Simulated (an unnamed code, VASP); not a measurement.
One calculation of SnO, two programs

```
Sn O
1.0
     3.93972    0.00000    0.00000
     0.00000    3.37629    0.00000
     0.00000    0.00000   22.82681
Sn O
4 4
Direct
  0.12895 0.25000 0.31382
  0.62895 0.75000 0.19714
  0.75395 0.75000 0.62325
  0.25395 0.25000 0.50657
  0.43105 0.75000 0.28463
  0.93105 0.25000 0.22632
  0.05605 0.25000 0.59406
  0.55605 0.75000 0.53576
```

Alike in both runs: task single point; functional PBE; dispersion D3(BJ); k mesh 7 × 8 × 1; occupations gaussian, width 0.05 eV; no spin polarisation.

|  | VASP | unnamed code |
| --- | --- | --- |
| version | VASP 6.6.1 | unnamed code |
| potentials or method | VASP PAW PBE potentials, release 64 (Sn_d, O) | scalar-relativistic, plane waves, PAW |
| plane-wave cutoff (eV) | 520 | 420 |
| valence electrons in the cell | 80 | 80 |

```tsv
	VASP	unnamed code	unnamed code less VASP
gap on the k mesh at the Fermi level (eV)	2.23	2.25	+0.014
least direct gap on the mesh (eV)	2.34	2.36	+0.015
rms of the force components (eV/Å)	0.044	0.013	-0.0308
```

The unnamed code's warnings: xc potential rough in thin density.

How long it took:

|  | VASP | unnamed code |
| --- | --- | --- |
| wall time | not given | 39 s |
| run on | 1 core | 2 threads |
| processor | virtual AMD Turin | Arm Neoverse N1 |
| launch command | `mpirun -np 1 vasp_std > vasp.out` | `dft run input.yaml --threads 2 --pin off --max-ram 6144MiB --backend cpu --events-out ev --progress --plain --runs-dir out` |

Each run was timed once on a shared host, so it is rough. A time includes anything else that the run computed. The unnamed code was a development build.
